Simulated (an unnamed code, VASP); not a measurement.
# C in VASP and in the unnamed code

Contents of INCAR:

```
PREC = Accurate
ENCUT = 1300
EDIFF = 1E-6
ISMEAR = 0
SIGMA = 0.05
LREAL = F
LASPH = T
NELM = 120
ALGO = Normal
ISIF = 2
LWAVE = F
LCHARG = F
GGA = CA
NBANDS = 26
GGA_COMPAT = F
```

KPOINTS

```
regular mesh
0
Gamma
  6 6 10
```

Contents of POSCAR:

```
C
1.0
    2.1821454906     -4.3337146136      0.0000000000
    2.1821454906      4.3337146136      0.0000000000
    0.0000000000      0.0000000000      2.4856616114
C
8
Direct
    0.6482879639      0.9815881366      0.0000000000
    0.3517120361      0.0184118634      0.0000000000
    0.0184118634      0.3517120361      0.0000000000
    0.9815881366      0.6482879639      0.0000000000
    0.4045540954      0.2260768148      0.5000000000
    0.5954459046      0.7739231852      0.5000000000
    0.7739231852      0.5954459046      0.5000000000
    0.2260768148      0.4045540954      0.5000000000
```

Input for the unnamed code:

```yaml
crystal:
  lattice:
    - [2.1821454906, -4.3337146136, 0.0]
    - [2.1821454906, 4.3337146136, 0.0]
    - [0.0, 0.0, 2.4856616114]
  atoms:
    - { symbol: C, position: [0.6482879639, 0.9815881366, 0.0] }
    - { symbol: C, position: [0.3517120361, 0.0184118634, 0.0] }
    - { symbol: C, position: [0.0184118634, 0.3517120361, 0.0] }
    - { symbol: C, position: [0.9815881366, 0.6482879639, 0.0] }
    - { symbol: C, position: [0.4045540954, 0.2260768148, 0.5] }
    - { symbol: C, position: [0.5954459046, 0.7739231852, 0.5] }
    - { symbol: C, position: [0.7739231852, 0.5954459046, 0.5] }
    - { symbol: C, position: [0.2260768148, 0.4045540954, 0.5] }
basis:
  ecutwfc: 420
kpoints:
  mp_grid: { grid: [6, 6, 10] }
hamiltonian:
  xc: lda
scf:
  occupations: { method: gaussian, width: 0.05 }
output:
  forces: true
  stress: true
  eigenvalues: true
```

Change from the starting cell: strain +0.0375 x Voigt [1, 0, 0, 0, 0, 0], atoms carried along.

Alike in both runs: task single point; functional LDA; k mesh 6 × 6 × 10; occupations gaussian, width 0.05 eV; no spin polarisation.

```csv
,VASP,unnamed code
version,VASP 6.6.1,unnamed code
potentials or method,"VASP PAW LDA potentials, release 64 (C_h)","scalar-relativistic, plane waves, PAW"
plane-wave cutoff (eV),1300,420
valence electrons in the cell,32,32
```

```csv
,VASP,unnamed code,unnamed code less VASP
gap on the k mesh at the Fermi level (eV),3.26,3.28,+0.014
least direct gap on the mesh (eV),4.75,4.76,+0.013
pressure (GPa),-13.7,-14.5,-0.79
"traceless stress, the component that is largest in VASP (GPa)",-25.26,-25.14,+0.114
rms of the force components (eV/Å),0.141,0.144,+0.0030
```

LDA's correlation is that of Perdew and Zunger in VASP and of Perdew and Wang (1992) in the unnamed code. Atom by atom the forces differ by 0.005 eV/Å (rms over components).

Cost of the runs:

|  | VASP | unnamed code |
| --- | --- | --- |
| wall time | not given | 7.3 s |
| run on | 1 core | 2 threads |
| processor | Intel Xeon Platinum 8375C (Ice Lake) | Intel Xeon at 2.5 GHz (Skylake/Cascade Lake) |
| launch command | `mpirun -np 1 vasp_std > vasp.out` | `dft run input.yaml --threads 2 --pin off --max-ram 5120MiB --backend cpu --events-out ev --progress --plain --runs-dir out` |

Each time is that of a single run on a shared host, so it is rough. A run may also have computed things that aren't shown. The unnamed code was a development build. These times show the scale of the cost.
